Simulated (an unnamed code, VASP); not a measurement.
TiAl in VASP and in the unnamed code

```
Ti Al
1.0
    -3.15647    0.00000    0.00000
     0.00000    3.15647    3.15647
     0.00000    3.15647   -3.15647
Ti Al
2 2
Direct
  0.00000 0.00893 0.99107
  0.00000 0.50893 0.49107
  0.50000 0.48416 0.01584
  0.50000 0.98416 0.51584
```

Change from the starting cell: mode 8 (322.6 1/cm) frozen in, largest displacement -0.100 Å.

Alike in both runs: task single point; functional PBEsol; k mesh 20 × 14 × 14; occupations gaussian, width 0.15 eV; no spin polarisation.

```csv
,VASP,unnamed code
version,VASP 6.6.1,unnamed code
potentials or method,"VASP PAW PBE potentials, release 64 (Ti_sv, Al)","scalar-relativistic, plane waves, PAW"
plane-wave cutoff (eV),520,420
valence electrons in the cell,30,30
```

The unnamed code gave:

* gap on the k mesh at the Fermi level (eV): none
* pressure (GPa): 1.0
* traceless stress, the component that is largest in VASP (GPa): -0.81
* rms of the force components (eV/Å): 0.594

Problem. Estimate VASP's values.

Solution. gap on the k mesh at the Fermi level (eV): none; pressure (GPa): 1.1; traceless stress, the component that is largest in VASP (GPa): -0.82; rms of the force components (eV/Å): 0.596.

VASP's potentials were made for PBE, not for PBEsol. Atom by atom the forces differ by 0.001 eV/Å (rms over components). A gap of «none» marks a metal or a gap that the smearing closes.

Time and hardware:

- unnamed code: 10 s of wall time on 2 threads of an AMD EPYC 9R45 (Zen 5), started by `dft run input.yaml --threads 2 --pin off --max-ram 5120MiB --backend cpu --events-out ev --progress --plain --runs-dir out`.

Each run was timed once on a host shared with other jobs, which can slow it. A run may also have computed things that aren't shown. The unnamed code was a development build.
